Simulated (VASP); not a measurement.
Input of a VASP 6.6.1 run:

INCAR

```
ALGO     = Normal         # electronic algorithm
EDIFF    = 1E-6           # SCF threshold, eV
ENCUT    = 1330           # plane-wave cutoff, eV
GGA      = PE             # functional
GGA_COMPAT= F            
ISIF     = 2              # what is computed and relaxed
ISMEAR   = -1             # smearing method
LASPH    = T              # aspherical terms in the spheres
LCHARG   = F              # write CHGCAR
LREAL    = F              # projectors in reciprocal space
LWAVE    = F              # write WAVECAR
NBANDS   = 30             # bands
NELM     = 120            # most SCF steps
PREC     = Accurate       # precision mode
SIGMA    = 0.05           # smearing width, eV
```

Contents of KPOINTS:

```
k-points
0
Gamma
  5 5 5
```

File POSCAR:

```
N
1.0
    5.5605176600      0.0000000000      0.0000000000
    0.0000000000      5.5605176600      0.0000000000
    0.0000000000      0.0000000000      5.5605176600
N
8
Direct
    0.0573973300      0.4426026700      0.5573973300
    0.4426026700      0.5573973300      0.0573973300
    0.5573973300      0.0573973300      0.4426026700
    0.9426026700      0.9426026700      0.9426026700
    0.9426026700      0.5573973300      0.4426026700
    0.5573973300      0.4426026700      0.9426026700
    0.4426026700      0.9426026700      0.5573973300
    0.0573973300      0.0573973300      0.0573973300
```

Potentials or basis: VASP PAW PBE potentials, release 64 (N_h).

Launch:

```bash
$ cat potpaw_PBE.64/N_h/POTCAR > POTCAR
$ mpirun -np 1 vasp_std > vasp.out
```

What does it give for the pressure?

-0.1 GPa.

What does it give for the largest force?

0.560 eV/Å.

Forces in eV/Å, atoms in the order of the input:
```
N   -0.324  0.324 -0.324
N    0.324 -0.324 -0.324
N   -0.324 -0.324  0.324
N    0.324  0.324  0.324
N    0.324 -0.324  0.324
N   -0.324  0.324  0.324
N    0.324  0.324 -0.324
N   -0.324 -0.324 -0.324
```

Caveat: this functional lacks dispersion, which holds the molecules together, so the pressure and a relaxed volume are unreliable.

The PBE single point behind this (8 atoms in its input) took 1.8 min of wall time on one MPI rank of Intel Xeon 6975P-C (Granite Rapids). The host was shared, so the time is rough.
